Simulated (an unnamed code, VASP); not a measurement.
## CoSi2 in VASP and in the unnamed code

File INCAR:

```
ALGO     = Normal         # electronic algorithm
EDIFF    = 1E-6           # SCF threshold, eV
ENCUT    = 520            # plane-wave cutoff, eV
GGA      = PS             # functional
ISIF     = 2              # what is computed and relaxed
ISMEAR   = 0              # smearing method
LASPH    = T              # aspherical terms in the spheres
LCHARG   = F              # write CHGCAR
LREAL    = F              # projectors in reciprocal space
LWAVE    = F              # write WAVECAR
NBANDS   = 16             # bands
NELM     = 60             # most SCF steps
PREC     = Accurate       # precision mode
SIGMA    = 0.15           # smearing width, eV
```

The input KPOINTS:

```
k-points
0
Gamma
  12 12 12
```

The input POSCAR:

```
CoSi2
1.0
    0.0000000000      2.6562539721      2.6562539721
    2.6562539721      0.0000000000      2.6562539721
    2.6562539721      2.6562539721      0.0000000000
Co Si
1 2
Direct
    0.0084001980     -0.0424907379      0.0226367889
    0.2457999010      0.2712453689      0.2386816055
    0.7457999010      0.7712453689      0.7386816055
```

Input for the unnamed code:

```yaml
crystal:
  lattice:
    - [0.0, 2.6562539721, 2.6562539721]
    - [2.6562539721, 0.0, 2.6562539721]
    - [2.6562539721, 2.6562539721, 0.0]
  atoms:
    - { symbol: Co, position: [0.008400198, -0.0424907379, 0.0226367889] }
    - { symbol: Si, position: [0.245799901, 0.2712453689, 0.2386816055] }
    - { symbol: Si, position: [0.745799901, 0.7712453689, 0.7386816055] }
basis:
  ecutwfc: 420
kpoints:
  mp_grid: { grid: [12, 12, 12] }
hamiltonian:
  xc: pbesol
scf:
  occupations: { method: gaussian, width: 0.15 }
output:
  forces: true
  stress: true
  eigenvalues: true
```

Change from the starting cell: all Si atoms moved 0.2 Å in one direction.

Alike in both runs: task single point; functional PBEsol; k mesh 12 × 12 × 12; occupations gaussian, width 0.15 eV; no spin polarisation.

```csv
,VASP,unnamed code
version,VASP 6.6.1,unnamed code
potentials or method,"VASP PAW PBE potentials, release 64 (Co, Si)","scalar-relativistic, plane waves, PAW"
plane-wave cutoff (eV),520,420
valence electrons in the cell,17,25
```

|  | VASP | unnamed code | unnamed code less VASP |
| --- | --- | --- | --- |
| gap on the k mesh at the Fermi level (eV) | none | none | - |
| pressure (GPa) | 3.6 | 3.5 | -0.15 |
| traceless stress, the component that is largest in VASP (GPa) | -3.19 | -3.14 | +0.057 |
| rms of the force components (eV/Å) | 1.137 | 1.120 | -0.0171 |

VASP's potentials were made for PBE, not for PBEsol. Atom by atom the forces differ by 0.017 eV/Å (rms over components). A gap of «none» marks a metal or a gap that the smearing closes. The functional is the same, so the differences come from potentials, cutoffs and numerics. VASP's potentials hold 17 valence electrons a cell and the unnamed code's 25, so a difference there can come from the potentials and not from the codes.

How long it took:

|  | VASP | unnamed code |
| --- | --- | --- |
| wall time | not given | 49 s |
| run on | 1 core | 1 thread |
| processor | Intel Xeon 8259CL | Arm Neoverse V2 |
| launch command | `mpirun -np 1 vasp_std > vasp.out` | `dft run input.yaml --threads 1 --pin off --max-ram 2560MiB --backend cpu --events-out ev --progress --plain --runs-dir out` |

Each time is that of a single run on a shared host, so it is rough. A run may also have computed things that aren't shown. The unnamed code was a development build.
